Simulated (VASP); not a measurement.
Runs of VASP 6.6.1 on Re. The structure is that of space group R-3m (No. 166), or close to it. The cells are those of the table. 

```csv
cell,gap on the mesh (eV),pressure (GPa),largest force (eV/Å)
"a = 6.840 Å, angles 23.2°, 3 atoms",none,11.3,0.03
"a = 6.977 Å, angles 23.2°, 3 atoms",none,-10.8,0.01
"a = 6.909 Å, angles 23.2°, 3 atoms",none,(a),0.02
"a = 6.746 Å, angles 23.2°, 3 atoms",none,30.6,0.05
```

Alike in all rows: task single point; level PBE; potentials or basis VASP PAW PBE potentials, release 64 (Re); no spin polarisation; k mesh 15 × 15 × 15; cutoff (eV) 520; smearing fermi-dirac 0.05 eV.

Fill in the values left out.

(a) -0.7.

Caveats: spin-orbit coupling is left out, which moves the levels of the heavy elements; the cell stands under pressure (at least some runs); the cell stands under tension (at least some runs).

A k mesh can miss the band edges, and the runs leave out spin-orbit coupling on Re.

A gap of «none» marks levels without a gap at the run's occupations.

Run times: 4 timed runs behind this (PBE single point; inputs of 3 atoms) took 14 to 19 min of wall time each, on one MPI rank of AMD EPYC 9R45 (Zen 5). Launch command: `mpirun -np 1 vasp_std > vasp.out`. The hosts were shared with other jobs.
